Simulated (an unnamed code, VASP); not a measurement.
## Zr3Si: VASP beside the unnamed code

```
Zr Si
1.0
     3.00833   -5.21059    0.00000
     0.00000    0.00000   -4.91283
     9.45801    5.46059    0.00000
Zr Si
12 4
Direct
  0.00000 0.25000 0.64152
  0.50000 0.25000 0.16441
  0.24156 0.25000 0.87201
  0.74156 0.25000 0.39491
  0.75844 0.25000 0.87201
  0.25844 0.25000 0.39491
  0.50000 0.75000 0.78981
  0.00000 0.75000 0.31270
  0.25844 0.75000 0.55931
  0.75844 0.75000 0.08220
  0.74156 0.75000 0.55931
  0.24156 0.75000 0.08220
  0.00000 0.75000 0.79518
  0.50000 0.75000 0.31807
  0.50000 0.25000 0.63614
  0.00000 0.25000 0.15904
```

Alike in both runs: task single point; functional PBEsol; k mesh 7 × 8 × 4; occupations gaussian, width 0.15 eV; no spin polarisation.

|  | VASP | unnamed code |
| --- | --- | --- |
| version | VASP 6.6.1 | unnamed code |
| potentials or method | VASP PAW PBE potentials, release 64 (Zr_sv, Si) | scalar-relativistic, plane waves, PAW |
| plane-wave cutoff (eV) | 520 | 420 |
| valence electrons in the cell | 160 | 160 |

The unnamed code gave:

```
gap on the k mesh at the Fermi level (eV)                     : none
pressure (GPa)                                                : -3.5
traceless stress, the component that is largest in VASP (GPa) : -2.09
rms of the force components (eV/Å)                            : 0.362
```

Q: Which values does VASP return?

A: gap on the k mesh at the Fermi level (eV): none; pressure (GPa): -3.4; traceless stress, the component that is largest in VASP (GPa): -2.10; rms of the force components (eV/Å): 0.365.

VASP's potentials were made for PBE, not for PBEsol. Atom by atom the forces differ by 0.004 eV/Å (rms over components). A gap of «none» marks a metal or a gap that the smearing closes.

Time and hardware:

- unnamed code: 56 s of wall time on 2 threads of an Intel Xeon Platinum 8259CL (Skylake/Cascade Lake), started by `dft run input.yaml --threads 2 --pin off --max-ram 5120MiB --backend cpu --events-out ev --progress --plain --runs-dir out`.

Each run was timed once on a shared host, so it is rough. A run may also have computed things that aren't shown. The unnamed code was a development build.
